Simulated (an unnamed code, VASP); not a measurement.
**One calculation of SrAl2Re2, two programs**

POSCAR

```
SrAl2Re2
1.0
    2.0880960000      3.6166870000      0.0000000000
   -2.0880960000      3.6166870000      0.0000000000
    0.0000000000      0.0000000000      6.8158330000
Re Al Sr
2 2 1
Direct
    0.3333000000      0.3334000000      0.2719200000
    0.6667000000      0.6666000000      0.7280800000
    0.3333000000      0.3334000000      0.6387000000
    0.6667000000      0.6666000000      0.3613000000
    0.0000000000      0.0000000000      0.0000000000
```

Contents of INCAR.step1:

```
PREC = Accurate
ENCUT = 520
ISMEAR = -1
SIGMA = 0.0377
LREAL = False
LASPH = True
NELM = 100
NBANDS = 23
GGA = PE
ALGO = Normal
EDIFF = 1E-4
LWAVE = True
LCHARG = False
```

File INCAR.step2:

```
PREC = Accurate
ENCUT = 520
EDIFF = 1E-6
ISMEAR = -1
SIGMA = 0.0377
LREAL = False
LASPH = True
NELM = 100
ALGO = Normal
ISIF = 2
LWAVE = False
LCHARG = False
METAGGA = R2SCAN
LMIXTAU = True
NBANDS = 23
ISTART = 1
```

The input KPOINTS:

```
regular mesh
0
Gamma
  9 9 5
```

Input for the unnamed code:

```yaml
crystal:
  lattice:
    - [2.088096, 3.616687, 0.0]
    - [-2.088096, 3.616687, 0.0]
    - [0.0, 0.0, 6.815833]
  atoms:
    - { symbol: Re, position: [0.3333, 0.3334, 0.27192] }
    - { symbol: Re, position: [0.6667, 0.6666, 0.72808] }
    - { symbol: Al, position: [0.3333, 0.3334, 0.6387] }
    - { symbol: Al, position: [0.6667, 0.6666, 0.3613] }
    - { symbol: Sr, position: [0.0, 0.0, 0.0] }
  symmetry: { tolerance: 0.0003 }
kpoints:
  mp_grid: { grid: [9, 9, 5], shift: [0, 0, 0] }
  band_path:
    path:
      - [0.0, 0.0, 0.0]
      - [0.49999996, 0.50000001, 0.0]
      - [0.33333331, 0.66666671, 0.0]
      - [0.0, 0.0, 0.0]
      - [0.0, 0.0, 0.5]
      - [0.49999996, 0.50000001, 0.5]
      - [0.33333331, 0.66666671, 0.5]
      - [0.0, 0.0, 0.5]
      - [0.49999996, 0.50000001, 0.5]
      - [0.49999996, 0.50000001, 0.0]
      - [0.33333331, 0.66666671, 0.5]
    npoints: 6
magnetization:
  spin_polarized: false
scf:
  occupations: { method: fermi_dirac, width: 0.0377 }
  lower_state_search: "off"
  max_iter: 200
hamiltonian:
  pseudopotentials: { kind: paw }
  xc: r2scan
basis:
  ecutwfc: 500
  fft_grid_basis: typed
output:
  forces: true
  stress: true
  eigenvalues: true
  bader: true
  populations: true
  elf: true
  write_potential: true
  volumetric_format: npy
  dos:
    e_range: [-12, 8]
    de: 0.05
    projected: { site_lists: { Al: [Al], Re: [Re], Sr: [Sr] } }
checkpoint:
  read: saved_state
```

Alike in both runs: task single point; functional r2SCAN; k mesh 9 × 9 × 5; occupations fermi-dirac, width 0.0377 eV; no spin polarisation.

|  | VASP | unnamed code |
| --- | --- | --- |
| version | VASP 6.6.1 | unnamed code |
| potentials or method | VASP PAW PBE potentials, release 64 (Re, Al, Sr_sv) | PAW plane waves |
| plane-wave cutoff (eV) | 520 | 500 |
| valence electrons in the cell | 30 | 46 |

VASP gave:

| Quantity | Value |
| --- | --- |
| pressure (GPa) | 6.7 |
| traceless stress, the component that is largest in VASP (GPa) | -1.10 |
| rms of the force components (eV/Å) | 0.149 |

Problem. What did the unnamed code give for the same quantities?

Solution. Pressure (GPa): 6.5; traceless stress, the component that is largest in VASP (GPa): -1.11; rms of the force components (eV/Å): 0.138.

VASP's potentials were made for PBE, not for r2SCAN. Atom by atom the forces differ by 0.011 eV/Å (rms over components). VASP's potentials hold 30 valence electrons a cell and the unnamed code's 46, so a difference there can come from the potentials and not from the codes. The unnamed code's warnings: structure snapped to symmetry.

Spin-orbit coupling is off throughout.
